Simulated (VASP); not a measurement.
# GaSb (Immm) in VASP: single point with PBEsol

Aim: the single point of GaSb with PBEsol.

Everything below comes from runs of VASP 6.6.1. Logs are shortened: lines on timing, memory, paths and dates and some standing lists are left out, and cuts for length are marked.

### Step 1. The cell of the first run

It takes space group Immm (No. 71, orthorhombic). The conventional cell has a = 3.112 Å, b = 5.350 Å, c = 5.787 Å, α = 90.00°, β = 90.00°, γ = 90.00°. Ga (site symmetry mmm) has 6 Sb at 2.89 to 3.09 Å and 2 Ga at 3.11 Å within 3.8 Å. Sb (site symmetry mmm) has 6 Ga at 2.89 to 3.09 Å and 2 Sb at 3.11 Å within 3.8 Å.

### Step 2. Single point, PBEsol

Input file INCAR:

```
SYSTEM = GaSb
PREC     = Accurate       ! precision mode
ENCUT    = 500            ! plane-wave cutoff, eV
EDIFF    = 1E-6           ! SCF threshold, eV
ISMEAR   = -1             ! smearing method
SIGMA    = 0.1            ! smearing width, eV
LREAL    = .False.        ! projectors in reciprocal space
LASPH    = .True.         ! aspherical terms in the spheres
NELM     = 120            ! most SCF steps
ALGO     = Normal         ! electronic algorithm
ISIF     = 2              ! what is computed and relaxed
LWAVE    = .False.        ! write WAVECAR
LCHARG   = .True.         ! write CHGCAR
GGA      = PS             ! functional
LELF     = .True.         ! ELF
LVHAR    = .True.       
NBANDS   = 16             ! bands
GGA_COMPAT= .False.
```

Input file KPOINTS:

```
Automatic mesh
0
Gamma
  6 6 6
  0 0 0
```

Input file POSCAR:

```
GaSb
1.0
   -1.5559010000      2.6750030000      2.8933130000
    1.5559010000     -2.6750030000      2.8933130000
    1.5559010000      2.6750030000     -2.8933130000
Ga Sb
1 1
Direct
    0.0000000000      0.0000000000      0.0000000000
    0.5000000000      0.5000000000      0.0000000000
```

Potentials or basis: VASP PAW PBE potentials, release 64 (Ga_d, Sb).

Started as:

```bash
$ cat potpaw_PBE.64/Ga_d/POTCAR potpaw_PBE.64/Sb/POTCAR > POTCAR
$ mpirun -np 1 vasp_std > vasp.out
```

OUTCAR:

```text
SYSTEM = GaSb
   PREC = Accurate
   ENCUT = 500
   EDIFF = 1E-6
   ISMEAR = -1
   LREAL = .False.
   LASPH = .True.
   NELM = 120
   ISIF = 2
   GGA = PS

 ion  position               nearest neighbor table
   1  0.000  0.000  0.000-   2 2.89   2 2.89   2 3.09   2 3.09   2 3.09   2 3.09
   2  0.500  0.500  0.000-   1 2.89   1 2.89   1 3.09   1 3.09   1 3.09   1 3.09

  LATTYP: Found a body centered orthorhombic cell.
 ALAT       =     3.1118020000
 B/A-ratio  =     1.7192629865
 C/A-ratio  =     1.8595739703

  Lattice vectors:

 A1 = (  -1.5559010000,   2.6750030000,   2.8933130000)
 A2 = (   1.5559010000,  -2.6750030000,   2.8933130000)
 A3 = (   1.5559010000,   2.6750030000,  -2.8933130000)

Analysis of symmetry for initial positions (statically):
=====================================================================
 Subroutine PRICEL returns:
 Original cell was already a primitive cell.

 Routine SETGRP: Setting up the symmetry group for a
 body centered orthorhombic supercell.

 Subroutine GETGRP returns: Found  8 space group operations
 (whereof  8 operations were pure point group operations)
 out of a pool of  8 trial point group operations.

The static configuration has the point symmetry D_2h.

Analysis of symmetry for dynamics (positions and initial velocities):
=====================================================================
 Subroutine PRICEL returns:
 Original cell was already a primitive cell.

 Routine SETGRP: Setting up the symmetry group for a
 body centered orthorhombic supercell.

 Subroutine GETGRP returns: Found  8 space group operations
 (whereof  8 operations were pure point group operations)
 out of a pool of  8 trial point group operations.

The dynamic configuration has the point symmetry D_2h.

 Subroutine INISYM returns: Found  8 space group operations
 (whereof  8 operations are pure point group operations),
 and found     1 'primitive' translations

----------------------------------------------------------------------------------------

                                     Primitive cell

  volume of cell :      48.1683

  direct lattice vectors                    reciprocal lattice vectors
    -1.555901000  2.675003000  2.893313000     0.000000000  0.186915678  0.172812274
     1.555901000 -2.675003000  2.893313000     0.321357207  0.000000000  0.172812274
     1.555901000  2.675003000 -2.893313000     0.321357207  0.186915678  0.000000000

  length of vectors
     4.236476022  4.236476022  4.236476022     0.254561491  0.364876057  0.371763265

  position of ions in fractional coordinates (direct lattice)
     0.000000000  0.000000000  0.000000000
     0.500000000  0.500000000  0.000000000

  ion indices of the primitive-cell ions
   primitive index   ion index
                 1           1
                 2           2

----------------------------------------------------------------------------------------

 KPOINTS: Automatic mesh

Automatic generation of k-mesh.
 Grid dimensions read from file:
 generate k-points for:    6    6    6

 Generating k-lattice:

  Cartesian coordinates                     Fractional coordinates (reciprocal lattice)
     0.000000000  0.031152613  0.028802046     0.166666667  0.000000000  0.000000000
     0.053559535  0.000000000  0.028802046     0.000000000  0.166666667  0.000000000
     0.053559535  0.031152613  0.000000000     0.000000000  0.000000000  0.166666667

  Length of vectors
     0.042426915  0.060812676  0.061960544

  Shift w.r.t. Gamma in fractional coordinates (k-lattice)
     0.000000000  0.000000000  0.000000000

 Subroutine IBZKPT returns following result:
 ===========================================

 Found     46 irreducible k-points:

 Following reciprocal coordinates:
            Coordinates               Weight
  0.000000  0.000000  0.000000      1.000000
  0.166667  0.000000 -0.000000      4.000000
  0.333333  0.000000 -0.000000      4.000000
  0.500000  0.000000 -0.000000      2.000000
  0.000000  0.166667  0.000000      4.000000
  0.166667  0.166667 -0.000000      8.000000
[... 16 lines left out ...]
 -0.166667  0.166667  0.166667      2.000000
  0.166667  0.333333  0.166667      4.000000
 [... further k-points ...]
   k-points           NKPTS =     46   k-points in BZ     NKDIM =     46   number of bands    NBANDS=     16
   number of dos      NEDOS =    301   number of ions     NIONS =      2
   total plane-waves  NPLWV =  32768
   dimension x,y,z NGX =    32 NGY =   32 NGZ =   32
   dimension x,y,z NGXF=    64 NGYF=   64 NGZF=   64
   ions per type =               1   1
   NGX,Y,Z   is equivalent  to a cutoff of  12.56, 12.56, 12.56 a.u.
   NGXF,Y,Z  is equivalent  to a cutoff of  25.11, 25.11, 25.11 a.u.
 SYSTEM =  GaSb
   PREC   = accura    normal or accurate (medium, high low for compatibility)
   ISTART =      0    job   : 0-new  1-cont  2-samecut
   ICHARG =      2    charge: 1-file 2-atom 10-const
   ISPIN  =      1    spin polarized calculation?
   LNONCOLLINEAR =      F non collinear calculations
   LSORBIT =      F    spin-orbit coupling
   LASPH  =      T    aspherical Exc in radial PAW
   ENCUT  =  500.0 eV  36.75 Ry    6.06 a.u.   7.72  7.72  7.72*2*pi/ulx,y,z
   NELM   =    120;   NELMIN=  2; NELMDL= -5     # of ELM steps
   EDIFF  = 0.1E-05   stopping-criterion for ELM
   LREAL  =      F    real-space projection
   EDIFFG = 0.1E-04   stopping-criterion for IOM
   NSW    =      0    number of steps for IOM
   IBRION =     -1    ionic relax: 0-MD 1-quasi-New 2-CG
   NFREE  =      0    steps in history (QN), initial steepest desc. (CG)
   ISIF   =      2    stress and relaxation
   ISYM   =      2    0-nonsym 1-usesym 2-fastsym
   POTIM  = 0.5000    time-step for ionic-motion
   TEBEG  =    0.0;   TEEND  =   0.0 temperature during run
   PSTRESS=    0.0 pullay stress
   NELECT =      18.0000    total number of electrons
   NUPDOWN=      -1.0000    fix difference up-down
   EMIN   =  10.00;   EMAX   =-10.00  energy-range for DOS
   EFERMI =   0.00;   METHOD = LEGACY
   ISMEAR =    -1;   SIGMA  =   0.10  broadening in eV -4-tet -1-fermi 0-gaus
   EFERMI_NEDOS =   21; number of points for ismear=-14 and -15
   IALGO  =     38    algorithm
   IMIX   =      4    mixing-type and parameters
     AMIX     =   0.40;   BMIX     =  1.00
     AMIX_MAG =   1.60;   BMIX_MAG =  1.00
  volume/ion in A,a.u.               =      24.08       162.53
  Fermi-wavevector in a.u.,A,eV,Ry     =   1.179176  2.228319 18.918287  1.390455
  Thomas-Fermi vector in A             =   2.315491
   LORBIT       =      0    0 simple, 1 ext, 2 COOP (PROOUT), +10 PAW based schemes
   GGA     = PS    functional components
   LHFCALC =     F    Hartree Fock is set to
   AEXX    =    0.0000 exact exchange contribution
   IVDW    =     0    specifies the selected vdW correction
   LEPSILON=     F    determine dielectric tensor
   LRPA    =     F    only Hartree local field effects (RPA)
 non-spin polarized calculation
  energy-cutoff  :      500.00
  volume of cell :       48.17
 maximum number of plane-waves:      1242
   NGX = 15   NGY = 15   NGZ = 15

 number of electron      17.9999989 magnetization

 Free energy of the ion-electron system (eV)
  ---------------------------------------------------
  ext. energy  EPLUGINS =         0.00000000
  ---------------------------------------------------
  free energy    TOTEN  =        -7.87874164 eV

  energy without entropy =       -7.85538239  energy(sigma->0) =       -7.86706202

 E-fermi :   6.6207     XC(G=0): -10.3740

 val. band max:        6.6018783905   @ k =  -0.3333   0.5000   0.3333
 cond. band min:       6.6350541227   @ k =   0.5000   0.3333  -0.0000
 fundamental gap:      0.0331757322
 Fermi energy:         6.6207437793

 k-point     1 :       0.0000    0.0000    0.0000
  band No.  band energies     occupation
      1      -8.4063      2.00000
      2      -8.3133      2.00000
      3      -8.3110      2.00000
      4      -8.2940      2.00000
      5      -8.2595      2.00000
      6      -5.5572      2.00000
[... 8 lines left out ...]
     15      15.5476      0.00000
     16      16.7446      0.00000

 k-point     2 :       0.1667    0.0000   -0.0000
  band No.  band energies     occupation
      1      -8.4048      2.00000
      2      -8.3182      2.00000
      3      -8.3080      2.00000
      4      -8.2938      2.00000
      5      -8.2590      2.00000
      6      -5.3252      2.00000
[... 8 lines left out ...]
     15      16.0092      0.00000
     16      17.2188      0.00000

 k-point     3 :       0.3333    0.0000   -0.0000
  band No.  band energies     occupation
      1      -8.4024      2.00000
      2      -8.3280      2.00000
      3      -8.3020      2.00000
      4      -8.2937      2.00000
      5      -8.2578      2.00000
      6      -4.6930      2.00000
[... 8 lines left out ...]
     15      15.5000      0.00000
     16      16.4166      0.00000

 k-point     4 :       0.5000    0.0000   -0.0000
  band No.  band energies     occupation
      1      -8.4014      2.00000
      2      -8.3329      2.00000
      3      -8.2990      2.00000
      4      -8.2937      2.00000
      5      -8.2571      2.00000
      6      -4.1698      2.00000
[... 8 lines left out ...]
     15      16.1015      0.00000
     16      18.1718      0.00000

 k-point     5 :       0.0000    0.1667    0.0000
  band No.  band energies     occupation
      1      -8.3678      2.00000
      2      -8.3149      2.00000
      3      -8.3142      2.00000
      4      -8.3042      2.00000
      5      -8.2755      2.00000
      6      -5.0179      2.00000
[... 8 lines left out ...]
     15      14.5354      0.00000
     16      17.2271      0.00000

 k-point     6 :       0.1667    0.1667   -0.0000
  band No.  band energies     occupation
      1      -8.3656      2.00000
      2      -8.3231      2.00000
      3      -8.3148      2.00000
      4      -8.2991      2.00000
      5      -8.2750      2.00000
      6      -4.5857      2.00000
[... 8 lines left out ...]
     15      16.0234      0.00000
     16      16.2597      0.00000
[... 267 lines left out ...]
 k-point    21 :       0.1667    0.1667    0.1667
  band No.  band energies     occupation
      1      -8.3575      2.00000
      2      -8.3211      2.00000
      3      -8.3089      2.00000
      4      -8.2928      2.00000
      5      -8.2821      2.00000
      6      -3.0151      2.00000
[... 8 lines left out ...]
     15      14.7328      0.00000
     16      16.1669      0.00000

 k-point    22 :       0.3333    0.1667    0.1667
  band No.  band energies     occupation
      1      -8.3575      2.00000
      2      -8.3227      2.00000
      3      -8.3079      2.00000
      4      -8.2923      2.00000
      5      -8.2823      2.00000
      6      -2.5274      2.00000
[... 8 lines left out ...]
     15      15.3444      0.00000
     16      16.4193      0.00000

 k-point    23 :      -0.1667    0.1667    0.1667
  band No.  band energies     occupation
      1      -8.3515      2.00000
      2      -8.3174      2.00000
      3      -8.3072      2.00000
      4      -8.2968      2.00000
      5      -8.2886      2.00000
      6      -3.8504      2.00000
[... 8 lines left out ...]
     15      14.2075      0.00000
     16      17.2719      0.00000

 k-point    24 :       0.1667    0.3333    0.1667
  band No.  band energies     occupation
      1      -8.3760      2.00000
      2      -8.3252      2.00000
      3      -8.3196      2.00000
      4      -8.2880      2.00000
      5      -8.2455      2.00000
      6      -1.4455      2.00000
[... 8 lines left out ...]
     15      13.8272      0.00000
     16      16.2448      0.00000

 [... further k-points ...]

------------------------ aborting loop because EDIFF is reached ----------------------------------------

  FORCE on cell =-STRESS in cart. coord.  units (eV):
  Direction    XX          YY          ZZ          XY          YZ          ZX
  --------------------------------------------------------------------------------------
  -------------------------------------------------------------------------------------
  Total       -1.4446556     -0.8771279     -0.3459470     -0.0000000      0.0000000      0.0000000
  in kB      -48.0521991    -29.1750676    -11.5069050     -0.0000000      0.0000000      0.0000000
  external PRESSURE =     -29.5780572 kB  Pullay stress =       0.0000000 kB

 VOLUME and BASIS-vectors are now :
 -----------------------------------------------------------------------------
  energy-cutoff  :      500.00
  volume of cell :       48.17
      direct lattice vectors                 reciprocal lattice vectors
    -1.555901000  2.675003000  2.893313000     0.000000000  0.186915678  0.172812274
     1.555901000 -2.675003000  2.893313000     0.321357207  0.000000000  0.172812274
     1.555901000  2.675003000 -2.893313000     0.321357207  0.186915678  0.000000000

 POSITION                                       TOTAL-FORCE (eV/Angst)
 -----------------------------------------------------------------------------------
      0.00000      0.00000      0.00000         0.000000      0.000000      0.000000
      0.00000      0.00000      2.89331        -0.000000     -0.000000     -0.000000
 -----------------------------------------------------------------------------------
    total drift:                                0.000000      0.000000      0.000000

  FREE ENERGIE OF THE ION-ELECTRON SYSTEM (eV)
  ---------------------------------------------------
  free  energy   TOTEN  =        -7.8787416404 eV

  energy  without entropy=       -7.8553823910  energy(sigma->0) =       -7.86706202
```

Run time: 36 s. Hardware: 1 thread of AMD EPYC 7R43 (Zen 3), shared host; peak memory 0.16 GiB.

Results:

| Quantity | Value |
| --- | --- |
| Free energy | -7.8787 eV |
| Pressure | -3.0 GPa |
| Band gap on the k mesh | zero (bands 9 and 10 overlap by 4.40 eV) |

Stress tensor (GPa, compression positive):
```
-4.81  0.00  0.00
 0.00 -2.92  0.00
 0.00  0.00 -1.15
```

Caveat: the k points lie up to 0.38 Å⁻¹ apart, too coarse for converged energies and pressures of a metal; the PAW data sets were made with another functional, which shifts forces and pressure a little; spin-orbit coupling is left out, which moves the levels of the heavy elements.

The gap in the log of VASP goes by the Fermi energy; the results here count the filled bands.